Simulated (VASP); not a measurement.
# GaSb (R3m) in VASP: single point with PBEsol

Aim: the single point of GaSb with PBEsol.

Everything below comes from runs of VASP 6.6.1. Logs are shortened: lines on timing, memory, paths and dates and some standing lists are left out, and cuts for length are marked.

### 1 The cell of the first run

It takes space group R3m (No. 160, trigonal). The conventional cell has a = 4.304 Å, b = 4.304 Å, c = 10.623 Å, α = 90.00°, β = 90.00°, γ = 120.00°. Ga (site symmetry 3m) has 4 Sb at 2.64 to 2.66 Å within 3.5 Å. Sb (site symmetry 3m) has 4 Ga at 2.64 to 2.66 Å within 3.5 Å.

### 2 Single point, PBEsol

INCAR

```
SYSTEM = GaSb
ALGO = Normal
EDIFF = 1E-6
ENCUT = 400
GGA = PS
GGA_COMPAT = .FALSE.
ISIF = 2
ISMEAR = -1
LASPH = .TRUE.
LCHARG = .FALSE.
LREAL = .FALSE.
LWAVE = .FALSE.
NBANDS = 36
NELM = 120
PREC = Accurate
SIGMA = 0.05
```

KPOINTS

```
k-points
0
G
  6 6 3
  0 0 0
```

POSCAR

```
GaSb
1.0
    3.0436690000     -3.0436690000      0.0000000000
    0.0000000000      3.0436690000     -3.0436690000
    6.1329360000      6.1329360000      6.1329360000
Ga Sb
3 3
Direct
    0.0000000000      0.0000000000      0.0000000000
    0.3333330000      0.6666670000      0.3333330000
    0.6666670000      0.3333330000      0.6666670000
    0.0000000000      0.0000000000      0.2500000000
    0.3333330000      0.6666670000      0.5833330000
    0.6666670000      0.3333330000      0.9166670000
```

Potentials or basis: VASP PAW PBE potentials, release 64 (Ga_d, Sb).

Command:

```
$ cat potpaw_PBE.64/Ga_d/POTCAR potpaw_PBE.64/Sb/POTCAR > POTCAR
$ mpirun -np 1 vasp_std > vasp.out
```

OUTCAR:

```text
SYSTEM = GaSb
   EDIFF = 1E-6
   ENCUT = 400
   GGA = PS
   ISIF = 2
   ISMEAR = -1
   LASPH = .TRUE.
   LREAL = .FALSE.
   NELM = 120
   PREC = Accurate

 ion  position               nearest neighbor table
   1  0.000  0.000  0.000-   6 2.64   6 2.64   6 2.64   4 2.66
   2  0.333  0.667  0.333-   4 2.64   4 2.64   4 2.64   5 2.66
   3  0.667  0.333  0.667-   5 2.64   5 2.64   5 2.64   6 2.66
   4  0.000  0.000  0.250-   2 2.64   2 2.64   2 2.64   1 2.66
   5  0.333  0.667  0.583-   3 2.64   3 2.64   3 2.64   2 2.66
   6  0.667  0.333  0.917-   1 2.64   1 2.64   1 2.64   3 2.66

  LATTYP: Found a hexagonal cell.
 ALAT       =     4.3043979792
 C/A-ratio  =     2.4678379655

  Lattice vectors:

 A1 = (   3.0436690000,  -3.0436690000,   0.0000000000)
 A2 = (   0.0000000000,   3.0436690000,  -3.0436690000)
 A3 = (   6.1329360000,   6.1329360000,   6.1329360000)

Analysis of symmetry for initial positions (statically):
=====================================================================
 Subroutine PRICEL returns following result:

  LATTYP: Found a trigonal (rhomboedric) cell.
 ALAT       =     4.3259154585
 COS(alpha) =     0.5049619612

  Lattice vectors:

 A1 = (   3.0588652745,   0.0151993181,   3.0588652745)
 A2 = (   3.0588652745,   3.0588683181,   0.0151962745)
 A3 = (   0.0152054511,   3.0588683637,   3.0588744511)

   3 primitive cells build up your supercell.

 Routine SETGRP: Setting up the symmetry group for a
 hexagonal supercell.

 Subroutine GETGRP returns: Found  6 space group operations
 (whereof  6 operations were pure point group operations)
 out of a pool of 24 trial point group operations.

The static configuration has the point symmetry C_3v.

Analysis of symmetry for dynamics (positions and initial velocities):
=====================================================================
 Subroutine PRICEL returns following result:

  LATTYP: Found a trigonal (rhomboedric) cell.
 ALAT       =     4.3259154585
 COS(alpha) =     0.5049619612

  Lattice vectors:

 A1 = (   3.0588652745,   0.0151993181,   3.0588652745)
 A2 = (   3.0588652745,   3.0588683181,   0.0151962745)
 A3 = (   0.0152054511,   3.0588683637,   3.0588744511)

   3 primitive cells build up your supercell.

 Routine SETGRP: Setting up the symmetry group for a
 hexagonal supercell.

 Subroutine GETGRP returns: Found  6 space group operations
 (whereof  6 operations were pure point group operations)
 out of a pool of 24 trial point group operations.

The dynamic configuration has the point symmetry C_3v.

 Subroutine INISYM returns: Found  6 space group operations
 (whereof  6 operations are pure point group operations),
 and found     3 'primitive' translations

----------------------------------------------------------------------------------------

                                     Primitive cell

  volume of cell :      56.8150

  direct lattice vectors                    reciprocal lattice vectors
     3.058865274  0.015199318  3.058865274     0.163868950 -0.164682873  0.163867964
     3.058865274  3.058868318  0.015196274     0.163868293  0.163868293 -0.164682545
     0.015205451  3.058868364  3.058874451    -0.164682545  0.163868293  0.163868293

  length of vectors
     4.325915458  4.325917600  4.325924153     0.284299475  0.284299095  0.284299095

  position of ions in fractional coordinates (direct lattice)
     0.000000000  0.000000000  0.000000000
     0.250000000  0.250000000  0.250000000

  ion indices of the primitive-cell ions
   primitive index   ion index
                 1           1
                 2           4

----------------------------------------------------------------------------------------

 KPOINTS: k-points

Automatic generation of k-mesh.
 Grid dimensions read from file:
 generate k-points for:    6    6    3

 Generating k-lattice:

  Cartesian coordinates                     Fractional coordinates (reciprocal lattice)
     0.036505649 -0.018252824 -0.018252824     0.166666667  0.000000000  0.000000000
     0.018252824  0.018252824 -0.036505649     0.000000000  0.166666667  0.000000000
     0.018117116  0.018117116  0.018117116     0.000000000  0.000000000  0.333333333

  Length of vectors
     0.044710106  0.044710106  0.031379765

  Shift w.r.t. Gamma in fractional coordinates (k-lattice)
     0.000000000  0.000000000  0.000000000

 Subroutine IBZKPT returns following result:
 ===========================================

 Found     17 irreducible k-points:

 Following reciprocal coordinates:
            Coordinates               Weight
  0.000000  0.000000  0.000000      1.000000
  0.166667  0.000000  0.000000      6.000000
  0.333333  0.000000  0.000000      6.000000
  0.500000  0.000000  0.000000      3.000000
  0.166667  0.166667  0.000000      6.000000
  0.333333  0.166667 -0.000000     12.000000
[... 9 lines left out ...]
 -0.166667  0.500000  0.333333     12.000000
  0.333333  0.333333  0.333333      4.000000
   k-points           NKPTS =     17   k-points in BZ     NKDIM =     17   number of bands    NBANDS=     36
   number of dos      NEDOS =    301   number of ions     NIONS =      6
   total plane-waves  NPLWV =  54880
   dimension x,y,z NGX =    28 NGY =   28 NGZ =   70
   dimension x,y,z NGXF=    56 NGYF=   56 NGZF=  140
   ions per type =               3   3
   NGX,Y,Z   is equivalent  to a cutoff of  10.81, 10.81, 10.96 a.u.
   NGXF,Y,Z  is equivalent  to a cutoff of  21.63, 21.63, 21.91 a.u.
 SYSTEM =  GaSb
   PREC   = accura    normal or accurate (medium, high low for compatibility)
   ISTART =      0    job   : 0-new  1-cont  2-samecut
   ICHARG =      2    charge: 1-file 2-atom 10-const
   ISPIN  =      1    spin polarized calculation?
   LNONCOLLINEAR =      F non collinear calculations
   LSORBIT =      F    spin-orbit coupling
   LASPH  =      T    aspherical Exc in radial PAW
   ENCUT  =  400.0 eV  29.40 Ry    5.42 a.u.   7.02  7.02 17.32*2*pi/ulx,y,z
   NELM   =    120;   NELMIN=  2; NELMDL= -5     # of ELM steps
   EDIFF  = 0.1E-05   stopping-criterion for ELM
   LREAL  =      F    real-space projection
   EDIFFG = 0.1E-04   stopping-criterion for IOM
   NSW    =      0    number of steps for IOM
   IBRION =     -1    ionic relax: 0-MD 1-quasi-New 2-CG
   NFREE  =      0    steps in history (QN), initial steepest desc. (CG)
   ISIF   =      2    stress and relaxation
   ISYM   =      2    0-nonsym 1-usesym 2-fastsym
   POTIM  = 0.5000    time-step for ionic-motion
   TEBEG  =    0.0;   TEEND  =   0.0 temperature during run
   PSTRESS=    0.0 pullay stress
   NELECT =      54.0000    total number of electrons
   NUPDOWN=      -1.0000    fix difference up-down
   EMIN   =  10.00;   EMAX   =-10.00  energy-range for DOS
   EFERMI =   0.00;   METHOD = LEGACY
   ISMEAR =    -1;   SIGMA  =   0.05  broadening in eV -4-tet -1-fermi 0-gaus
   EFERMI_NEDOS =   21; number of points for ismear=-14 and -15
   IALGO  =     38    algorithm
   IMIX   =      4    mixing-type and parameters
     AMIX     =   0.40;   BMIX     =  1.00
     AMIX_MAG =   1.60;   BMIX_MAG =  1.00
  volume/ion in A,a.u.               =      28.41       191.70
  Fermi-wavevector in a.u.,A,eV,Ry     =   1.116035  2.109001 16.946528  1.245535
  Thomas-Fermi vector in A             =   2.252645
   LORBIT       =      0    0 simple, 1 ext, 2 COOP (PROOUT), +10 PAW based schemes
   GGA     = PS    functional components
   LHFCALC =     F    Hartree Fock is set to
   AEXX    =    0.0000 exact exchange contribution
   IVDW    =     0    specifies the selected vdW correction
   LEPSILON=     F    determine dielectric tensor
   LRPA    =     F    only Hartree local field effects (RPA)
 non-spin polarized calculation
  energy-cutoff  :      400.00
  volume of cell :      170.45
 maximum number of plane-waves:      3108
   NGX = 13   NGY = 13   NGZ = 35

 number of electron      53.9999988 magnetization

 Free energy of the ion-electron system (eV)
  ---------------------------------------------------
  ext. energy  EPLUGINS =         0.00000000
  ---------------------------------------------------
  free energy    TOTEN  =       -24.40876727 eV

  energy without entropy =      -24.40665567  energy(sigma->0) =      -24.40771147

 E-fermi :   4.8822     XC(G=0):  -9.2977

 val. band max:        4.8628734092   @ k =   0.0000   0.0000   0.0000
 cond. band min:       5.2438945746   @ k =   0.0000   0.0000   0.3333
 fundamental gap:      0.3810211655
 Fermi energy:         4.8821786893

 k-point     1 :       0.0000    0.0000    0.0000
  band No.  band energies     occupation
      1     -10.2234      2.00000
      2     -10.2233      2.00000
      3     -10.2018      2.00000
      4     -10.2008      2.00000
      5     -10.2008      2.00000
      6     -10.1923      2.00000
[... 28 lines left out ...]
     35       8.5689      0.00000
     36       8.5690      0.00000

 k-point     2 :       0.1667    0.0000    0.0000
  band No.  band energies     occupation
      1     -10.2296      2.00000
      2     -10.2273      2.00000
      3     -10.2085      2.00000
      4     -10.1988      2.00000
      5     -10.1975      2.00000
      6     -10.1902      2.00000
[... 28 lines left out ...]
     35       8.8144      0.00000
     36       8.9367      0.00000

 k-point     3 :       0.3333    0.0000    0.0000
  band No.  band energies     occupation
      1     -10.2424      2.00000
      2     -10.2335      2.00000
      3     -10.2239      2.00000
      4     -10.1925      2.00000
      5     -10.1909      2.00000
      6     -10.1872      2.00000
[... 28 lines left out ...]
     35       9.6631      0.00000
     36       9.8658      0.00000
[... 469 lines left out ...]
 k-point    16 :      -0.1667    0.5000    0.3333
  band No.  band energies     occupation
      1     -10.2411      2.00000
      2     -10.2406      2.00000
      3     -10.2313      2.00000
      4     -10.1893      2.00000
      5     -10.1882      2.00000
      6     -10.1846      2.00000
[... 28 lines left out ...]
     35       9.4272      0.00000
     36      10.4573      0.00000

 k-point    17 :       0.3333    0.3333    0.3333
  band No.  band energies     occupation
      1     -10.2389      2.00000
      2     -10.2389      2.00000
      3     -10.2388      2.00000
      4     -10.1855      2.00000
      5     -10.1855      2.00000
      6     -10.1854      2.00000
[... 28 lines left out ...]
     35      10.2482      0.00000
     36      10.2483      0.00000

------------------------ aborting loop because EDIFF is reached ----------------------------------------

  FORCE on cell =-STRESS in cart. coord.  units (eV):
  Direction    XX          YY          ZZ          XY          YZ          ZX
  --------------------------------------------------------------------------------------
  -------------------------------------------------------------------------------------
  Total        0.1952464      0.1952464      0.1952464     -0.3720963     -0.3720963     -0.3720963
  in kB        1.8353083      1.8353083      1.8353083     -3.4976909     -3.4976909     -3.4976909
  external PRESSURE =       1.8353083 kB  Pullay stress =       0.0000000 kB

 VOLUME and BASIS-vectors are now :
 -----------------------------------------------------------------------------
  energy-cutoff  :      400.00
  volume of cell :      170.45
      direct lattice vectors                 reciprocal lattice vectors
     3.043669000 -3.043669000  0.000000000     0.219033892 -0.109516946 -0.109516946
     0.000000000  3.043669000 -3.043669000     0.109516946  0.109516946 -0.219033892
     6.132936000  6.132936000  6.132936000     0.054351347  0.054351347  0.054351347

 POSITION                                       TOTAL-FORCE (eV/Angst)
 -----------------------------------------------------------------------------------
      0.00000      0.00000      0.00000         0.032748      0.032748      0.032748
      3.05887      3.05887      0.01520         0.032748      0.032748      0.032748
      6.11774      3.07407      3.07407         0.032748      0.032748      0.032748
      1.53323      1.53323      1.53323        -0.032748     -0.032748     -0.032748
      4.59210      4.59210      1.54843        -0.032748     -0.032748     -0.032748
      7.65097      4.60730      4.60730        -0.032748     -0.032748     -0.032748
 -----------------------------------------------------------------------------------
    total drift:                               -0.001401     -0.001395     -0.001398

  FREE ENERGIE OF THE ION-ELECTRON SYSTEM (eV)
  ---------------------------------------------------
  free  energy   TOTEN  =       -24.4087672698 eV

  energy  without entropy=      -24.4066556726  energy(sigma->0) =      -24.40771147
```

Run time: 77 s. Hardware: 1 thread of Intel Xeon 8481C, shared host; peak memory 0.24 GiB.

Results:

* Free energy: -24.4088 eV
* Pressure: 0.2 GPa
* Largest force: 0.057 eV/Å
* Band gap on the k mesh: 0.04 eV

Forces in eV/Å, atoms in the order of the input:
```
Ga   0.033  0.033  0.033
Ga   0.033  0.033  0.033
Ga   0.033  0.033  0.033
Sb  -0.033 -0.033 -0.033
Sb  -0.033 -0.033 -0.033
Sb  -0.033 -0.033 -0.033
```

Stress tensor (GPa, compression positive):
```
 0.18 -0.35 -0.35
-0.35  0.18 -0.35
-0.35 -0.35  0.18
```

Levels at points of the mesh, in eV from the valence-band top:
| k point | band 25 | band 26 | band 27 | band 28 | band 29 | band 30 |
| --- | --- | --- | --- | --- | --- | --- |
| (0.00, 0.00, 0.00) | -0.03 | 0.00 | 0.00 | 0.04 | 0.59 | 0.59 |
| (0.50, 0.00, 0.00) | -2.60 | -1.65 | -1.65 | 0.82 | 1.14 | 1.63 |

Caveat: the smearing spreads over this small gap; semilocal functionals underestimate gaps, and a narrow one can read as zero; the PAW data sets were made with another functional, which shifts forces and pressure a little; spin-orbit coupling is left out, which moves the levels of the heavy elements. A k mesh can miss the band edges.

The gap in the log of VASP goes by the Fermi energy; the results here count the filled bands.